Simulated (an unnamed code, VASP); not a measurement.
## HgTe: VASP beside the unnamed code

```
Hg Te
1.0
     0.00000    3.11508    3.11508
     3.11508    0.00000    3.11508
     3.11508    3.11508    0.00000
Hg Te
1 1
Cartesian
  0.0000 0.0000 0.0000
  3.1151 3.1151 3.1151
```

Alike in both runs: task single point; functional HSE06; k mesh 4 × 4 × 4; occupations fermi-dirac, width 0.05 eV; no spin polarisation.

|  | VASP | unnamed code |
| --- | --- | --- |
| version | VASP 6.6.1 | unnamed code |
| potentials or method | VASP PAW PBE potentials, release 64 (Hg, Te) | unnamed-code PAW |
| plane-wave cutoff (eV) | 520 | 420 |
| valence electrons in the cell | 18 | 36 |

```csv
,VASP,unnamed code,unnamed code less VASP
gap on the k mesh at the Fermi level (eV),none,none,-
pressure (GPa),-2.4,-2.3,+0.08
```

A gap of «none» marks a metal or a gap that the smearing closes. VASP's potentials hold 18 valence electrons a cell and the unnamed code's 36, so a difference there can come from the potentials and not from the codes.

The k mesh is coarse, so the values compare programs but aren't converged. Spin-orbit coupling is off throughout.

How long it took:

- unnamed code: 7.7 s of wall time on 1 NVIDIA H100 GPU, with 2 threads of an AMD EPYC 7R13 (Zen 3).

Each run was timed once on a shared host, so it is rough. A run may also have computed things that aren't shown. The unnamed code was a development build. These times show the scale of the cost.
